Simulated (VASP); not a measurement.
Hf7Cl:

```xyz
8
Lattice="3.1575 0.0136 0.0375 -1.5670 2.7915 -0.0413 0.2252 -0.1563 19.1480" Properties=species:S:1:pos:R:3 pbc="T T T"
Hf    0.2549    1.6875   17.1082
Hf    0.0020    1.8747    2.0558
Hf    0.1428    1.7558   12.0633
Hf    0.1057   -0.0427    9.5598
Hf    0.0425   -0.0122    4.5537
Hf    0.0890    1.7857    6.9844
Hf    0.1279   -0.1496   14.6150
Cl    0.0550    0.0159    0.0179
```

| Item | Value |
| --- | --- |
| Program | VASP 6.6.1 |
| Task | relaxation of cell and atoms |
| Functional | PBE |
| Potentials or basis | VASP PAW PBE potentials, release 64 (Hf_pv, Cl) |
| Cutoff | 600 eV |
| k mesh | 6 × 6 × 1 |
| Occupations | gaussian, width 0.2 eV |
| Spin | no spin polarisation |

At the start: pressure 1.4 GPa; volume 21.14 Å³/atom.

Task: Where does the relaxation end?

Result: Over 13 steps the energy falls by 10.2 meV/atom and the volume is 21.45 Å³/atom (+1.4 %); space group P1 (No. 1, to 0.1 Å) before, P-6m2 (No. 187, to 0.1 Å).

Step by step:
| step | energy change (eV) | largest force (eV/Å) | pressure (GPa) | volume (Å³) |
| --- | --- | --- | --- | --- |
| 1 | 0.0000 | 0.4125 | 1.39 | 169.15 |
| 2 | -0.0447 | 0.2386 | -1.36 | 173.67 |
| 3 | -0.0454 | 0.2561 | -1.08 | 173.17 |
| 4 | -0.0681 | 0.1477 | 0.04 | 171.42 |
| 5 | -0.0683 | 0.1422 | 0.15 | 171.25 |
| 6 | -0.0729 | 0.1168 | 0.04 | 171.49 |
| 7 | -0.0765 | 0.0805 | -0.15 | 171.97 |
| 8 | -0.0788 | 0.0777 | 0.19 | 171.41 |
| 9 | -0.0790 | 0.0757 | 0.32 | 171.20 |
| 10 | -0.0804 | 0.0484 | 0.06 | 171.61 |
| 11 | -0.0806 | 0.0350 | -0.07 | 171.81 |
| 12 | -0.0810 | 0.0276 | -0.03 | 171.73 |
| 13 | -0.0813 | 0.0246 | 0.04 | 171.57 |

Final structure:
```
CELL_PARAMETERS angstrom
3.20299 0.00325 0.00122
-1.59858 2.76967 -0.00133
0.00441 -0.00276 19.32857
ATOMIC_POSITIONS crystal
Hf 0.33516 0.66297 0.89114
Hf 0.33939 0.66904 0.10868
Hf 0.32982 0.66498 0.63087
Hf 0.99695 0.00068 0.50005
Hf 0.99906 0.00504 0.23654
Hf 0.33348 0.67061 0.36915
Hf 0.99619 0.99500 0.76349
Cl 0.00327 0.99835 0.00008
```

Caveat: the k points lie up to 0.38 Å⁻¹ apart in the final cell, too coarse for converged energies and pressures of a metal.

Timing: the PBE cell relaxation behind this (8 atoms in its input) took 49 min (wall time) on one MPI rank of Intel Xeon Platinum 8488C (Sapphire Rapids). Launch command: `mpirun -np 1 vasp_std > vasp.out`. The host was shared with other jobs.
